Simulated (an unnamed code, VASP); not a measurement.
**Mg2ZnO3 in VASP and in the unnamed code**

```
CELL_PARAMETERS angstrom
-1.51461 2.13928 4.53699
1.51461 -2.13928 4.53699
1.51461 2.13928 -4.53699
ATOMIC_POSITIONS crystal
Mg 0.16560 0.16560 0.00000
Mg 0.83440 0.83440 0.00000
Zn 0.50000 0.50000 0.00000
O 0.00000 0.50000 0.50000
O 0.67102 0.17102 0.50000
O 0.32898 0.82898 0.50000
```

Alike in both runs: functional PBE; k mesh 6 × 6 × 6; occupations gaussian, width 0.1 eV; no spin polarisation.

The unnamed code relaxed the structure, and its values are those at the end. VASP's run is a single point on that final structure, the one shown.

|  | VASP | unnamed code |
| --- | --- | --- |
| version | VASP 6.6.1 | unnamed code |
| potentials or method | VASP PAW PBE potentials, release 64 (Mg, Zn, O) | scalar-relativistic, plane waves, PAW |
| plane-wave cutoff (eV) | 520 | 420 |
| valence electrons in the cell | 34 | 50 |

```tsv
	VASP	unnamed code	unnamed code less VASP
gap on the k mesh at the Fermi level (eV)	2.68	2.71	+0.026
least direct gap on the mesh (eV)	3.29	3.32	+0.022
pressure (GPa)	-0.2	0.0	+0.17
rms of the force components (eV/Å)	0.021	0.002	-0.0188
```

VASP's potentials hold 34 valence electrons a cell and the unnamed code's 50, so a difference there can come from the potentials and not from the codes.

The k mesh is coarse, so the values compare programs but aren't converged.

Time and hardware:

- unnamed code: 23 s of wall time on 1 thread of an Intel Xeon 6975P-C (Granite Rapids), started by `dft run input.yaml --threads 1 --pin off --max-ram 2560MiB --backend cpu --events-out ev --progress --plain --runs-dir out`.

Each time is that of a single run on a shared host, so it is rough. The unnamed code's time covers its whole relaxation, of 8 steps. The unnamed code was a development build.
